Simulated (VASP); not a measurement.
# CoSi2 (Fm-3m) in VASP: single point with PBE

Aim: the single point of CoSi2 with PBE.

Program: VASP 6.6.1. These are calculated values, not measurements. Logs are shortened: lines on timing, memory, paths and dates and some standing lists are left out, and cuts for length are marked.

### Step 1. The cell of the first run

The structure is cubic, space group Fm-3m (No. 225). Conventional cell: a = 5.306 Å, b = 5.306 Å, c = 5.306 Å, α = 90.00°, β = 90.00°, γ = 90.00°. Co (site symmetry m-3m) has 8 Si at 2.30 Å within 3.0 Å. Within 3.0 Å of Si (site symmetry -43m) lie 4 Co at 2.30 Å and 6 Si at 2.65 Å.

### Step 2. Single point, PBE (12.45 Å³/atom)

INCAR

```
  ALGO = Normal
  EDIFF = 1E-6
  ENCUT = 600
  GGA = PE
  GGA_COMPAT = F
  ISIF = 2
  ISMEAR = 0
  LASPH = T
  LCHARG = F
  LREAL = F
  LWAVE = F
  NBANDS = 16
  NELM = 120
  PREC = Accurate
  SIGMA = 0.1
```

KPOINTS

```
k-points
0
Gamma
  14 14 14
```

POSCAR

```
CoSi2
1.0
    0.0000000000      2.6528500408      2.6528500408
    2.6528500408      0.0000000000      2.6528500408
    2.6528500408      2.6528500408      0.0000000000
Co Si
1 2
Direct
    0.0000000000      0.0000000000      0.0000000000
    0.2500000000      0.2500000000      0.2500000000
    0.7500000000      0.7500000000      0.7500000000
```

Potentials or basis: VASP PAW PBE potentials, release 64 (Co, Si).

Command:

```console
> cat potpaw_PBE.64/Co/POTCAR potpaw_PBE.64/Si/POTCAR > POTCAR
> mpirun -np 1 vasp_std > vasp.out
```

OUTCAR:

```text
EDIFF = 1E-6
   ENCUT = 600
   GGA = PE
   ISIF = 2
   ISMEAR = 0
   LASPH = T
   LREAL = F
   NELM = 120
   PREC = Accurate

 ion  position               nearest neighbor table
   1  0.000  0.000  0.000-   3 2.30   3 2.30   3 2.30   2 2.30   3 2.30   2 2.30   2 2.30   2 2.30

   2  0.250  0.250  0.250-   1 2.30   1 2.30   1 2.30   1 2.30   3 2.65   3 2.65   3 2.65   3 2.65
                             3 2.65   3 2.65
   3  0.750  0.750  0.750-   1 2.30   1 2.30   1 2.30   1 2.30   2 2.65   2 2.65   2 2.65   2 2.65
                             2 2.65   2 2.65

  LATTYP: Found a face centered cubic cell.
 ALAT       =     5.3057000816

  Lattice vectors:

 A1 = (   0.0000000000,   2.6528500408,   2.6528500408)
 A2 = (   2.6528500408,   0.0000000000,   2.6528500408)
 A3 = (   2.6528500408,   2.6528500408,   0.0000000000)

Analysis of symmetry for initial positions (statically):
=====================================================================
 Subroutine PRICEL returns:
 Original cell was already a primitive cell.

 Routine SETGRP: Setting up the symmetry group for a
 face centered cubic supercell.

 Subroutine GETGRP returns: Found 48 space group operations
 (whereof 48 operations were pure point group operations)
 out of a pool of 48 trial point group operations.

The static configuration has the point symmetry O_h .

Analysis of symmetry for dynamics (positions and initial velocities):
=====================================================================
 Subroutine PRICEL returns:
 Original cell was already a primitive cell.

 Routine SETGRP: Setting up the symmetry group for a
 face centered cubic supercell.

 Subroutine GETGRP returns: Found 48 space group operations
 (whereof 48 operations were pure point group operations)
 out of a pool of 48 trial point group operations.

The dynamic configuration has the point symmetry O_h .

 Subroutine INISYM returns: Found 48 space group operations
 (whereof 48 operations are pure point group operations),
 and found     1 'primitive' translations

----------------------------------------------------------------------------------------

                                     Primitive cell

  volume of cell :      37.3395

[... 88 lines left out ...]
   ENCUT  =  600.0 eV  44.10 Ry    6.64 a.u.   7.49  7.49  7.49*2*pi/ulx,y,z
   NELM   =    120;   NELMIN=  2; NELMDL= -5     # of ELM steps
   EDIFF  = 0.1E-05   stopping-criterion for ELM
   LREAL  =      F    real-space projection
   EDIFFG = 0.1E-04   stopping-criterion for IOM
   NSW    =      0    number of steps for IOM
   IBRION =     -1    ionic relax: 0-MD 1-quasi-New 2-CG
   NFREE  =      0    steps in history (QN), initial steepest desc. (CG)
   ISIF   =      2    stress and relaxation
   ISYM   =      2    0-nonsym 1-usesym 2-fastsym
   POTIM  = 0.5000    time-step for ionic-motion
   TEBEG  =    0.0;   TEEND  =   0.0 temperature during run
   PSTRESS=    0.0 pullay stress
   NELECT =      17.0000    total number of electrons
   NUPDOWN=      -1.0000    fix difference up-down
   EMIN   =  10.00;   EMAX   =-10.00  energy-range for DOS
   EFERMI =   0.00;   METHOD = LEGACY
   ISMEAR =     0;   SIGMA  =   0.10  broadening in eV -4-tet -1-fermi 0-gaus
   EFERMI_NEDOS =   21; number of points for ismear=-14 and -15
   IALGO  =     38    algorithm
   IMIX   =      4    mixing-type and parameters
     AMIX     =   0.40;   BMIX     =  1.00
     AMIX_MAG =   1.60;   BMIX_MAG =  1.00
  volume/ion in A,a.u.               =      12.45        83.99
  Fermi-wavevector in a.u.,A,eV,Ry     =   1.259414  2.379947 21.580514  1.586123
  Thomas-Fermi vector in A             =   2.392975
   LORBIT       =      0    0 simple, 1 ext, 2 COOP (PROOUT), +10 PAW based schemes
   GGA     = PE    functional components
   LHFCALC =     F    Hartree Fock is set to
   AEXX    =    0.0000 exact exchange contribution
   IVDW    =     0    specifies the selected vdW correction
   LEPSILON=     F    determine dielectric tensor
   LRPA    =     F    only Hartree local field effects (RPA)
 non-spin polarized calculation
 Gauss-broadening in eV      SIGMA  =   0.10
  energy-cutoff  :      600.00
  volume of cell :       37.34
 maximum number of plane-waves:      1267
 NGX is ok and might be reduce to    30

 number of electron      17.0000000 magnetization

 Free energy of the ion-electron system (eV)
  ---------------------------------------------------
  ext. energy  EPLUGINS =         0.00000000
  ---------------------------------------------------
  free energy    TOTEN  =       -19.27791343 eV

  energy without entropy =      -19.27285573  energy(sigma->0) =      -19.27538458

 E-fermi :  10.4921     XC(G=0): -11.8770

 val. band max:       10.4919363782   @ k =   0.4286   0.2143   0.0714
 cond. band min:      10.5023937499   @ k =   0.3571   0.0714   0.0000
 fundamental gap:      0.0104573717
 Fermi energy:        10.4920698226

 k-point     1 :       0.0000    0.0000    0.0000
  band No.  band energies     occupation
      1      -2.8666      2.00000
      2       6.2732      2.00000
      3       6.2732      2.00000
      4       6.2732      2.00000
      5       8.4769      2.00000
      6       8.4769      2.00000
[... 433 lines left out ...]
      3       6.4180      2.00000
      4       6.4916      2.00000
      5       7.6375      2.00000
      6       8.6640      2.00000
[... 8 lines left out ...]
     15      18.9254      0.00000
     16      19.2207      0.00000

 [... further k-points ...]

------------------------ aborting loop because EDIFF is reached ----------------------------------------

  FORCE on cell =-STRESS in cart. coord.  units (eV):
  Direction    XX          YY          ZZ          XY          YZ          ZX
  --------------------------------------------------------------------------------------
  -------------------------------------------------------------------------------------
  Total        1.3255422      1.3255422      1.3255422      0.0000000      0.0000000      0.0000000
  in kB       56.8769161     56.8769161     56.8769161      0.0000000      0.0000000      0.0000000
  external PRESSURE =      56.8769161 kB  Pullay stress =       0.0000000 kB

 VOLUME and BASIS-vectors are now :
 -----------------------------------------------------------------------------
  energy-cutoff  :      600.00
  volume of cell :       37.34
      direct lattice vectors                 reciprocal lattice vectors
     0.000000000  2.652850041  2.652850041    -0.188476541  0.188476541  0.188476541
     2.652850041  0.000000000  2.652850041     0.188476541 -0.188476541  0.188476541
     2.652850041  2.652850041  0.000000000     0.188476541  0.188476541 -0.188476541

 POSITION                                       TOTAL-FORCE (eV/Angst)
 -----------------------------------------------------------------------------------
      0.00000      0.00000      0.00000         0.000000      0.000000      0.000000
      1.32643      1.32643      1.32643        -0.000000     -0.000000     -0.000000
      3.97928      3.97928      3.97928         0.000000     -0.000000      0.000000
 -----------------------------------------------------------------------------------
    total drift:                                0.000000     -0.000000     -0.000000

  FREE ENERGIE OF THE ION-ELECTRON SYSTEM (eV)
  ---------------------------------------------------
  free  energy   TOTEN  =       -19.2779134277 eV

  energy  without entropy=      -19.2728557303  energy(sigma->0) =      -19.27538458
```

OSZICAR:

```text
N       E                     dE             d eps       ncg     rms          rms(c)
DAV:   1     0.676391381996E+02    0.67639E+02   -0.74763E+03  3336   0.114E+03
DAV:   2    -0.170410208759E+02   -0.84680E+02   -0.75058E+02  3648   0.218E+02
DAV:   3    -0.206249588816E+02   -0.35839E+01   -0.35113E+01  4384   0.490E+01
DAV:   4    -0.206877924124E+02   -0.62834E-01   -0.62801E-01  3872   0.608E+00
DAV:   5    -0.206896515562E+02   -0.18591E-02   -0.18590E-02  4456   0.111E+00    0.147E+01
DAV:   6    -0.240485428856E+02   -0.33589E+01   -0.23749E+01  3568   0.102E+02    0.170E+01
DAV:   7    -0.193124069316E+02    0.47361E+01   -0.10687E+01  4192   0.803E+01    0.341E+00
DAV:   8    -0.193087236833E+02    0.36832E-02   -0.68655E-01  3864   0.521E+00    0.186E+00
DAV:   9    -0.192777977692E+02    0.30926E-01   -0.78462E-02  4008   0.538E+00    0.478E-01
DAV:  10    -0.192780671328E+02   -0.26936E-03   -0.62517E-03  4776   0.118E+00    0.128E-01
DAV:  11    -0.192778896361E+02    0.17750E-03   -0.71214E-04  4344   0.501E-01    0.284E-02
DAV:  12    -0.192779139883E+02   -0.24352E-04   -0.64126E-05  3744   0.564E-02    0.156E-02
DAV:  13    -0.192779134277E+02    0.56054E-06   -0.48613E-06  4352   0.305E-02
   1 F= -.19277913E+02 E0= -.19275385E+02  d E =-.505770E-02
```

It took 66 s on 1 thread of Intel Xeon 8481C, shared host; peak memory 0.22 GiB.

Results:

```yaml
Free_energy: -19.2779 eV
Pressure: 5.7 GPa
Band_gap_on_the_k_mesh: zero (an odd number of electrons rules out a gap without spin polarisation)
```

Levels at points of the mesh, in eV from the Fermi level:
```tsv
k point	band 6	band 7	band 8	band 9	band 10	band 11	band 12	band 13
(0.00, 0.00, 0.00)	-2.02	1.03	3.44	3.44	3.44	3.51	3.51	3.51
(0.50, 0.00, 0.00)	-1.72	-1.72	-0.50	-0.50	2.77	3.48	3.48	4.58
(0.50, 0.50, 0.00)	-2.05	-2.05	-2.01	-1.41	1.68	2.93	8.57	9.86
```

Caveat: the cell stands under pressure; an odd number of electrons without spin polarisation forces a metal; a magnetic or distorted state may lie lower. Spin polarisation is off, so any magnetic state and its effect on volume and gap are missing.
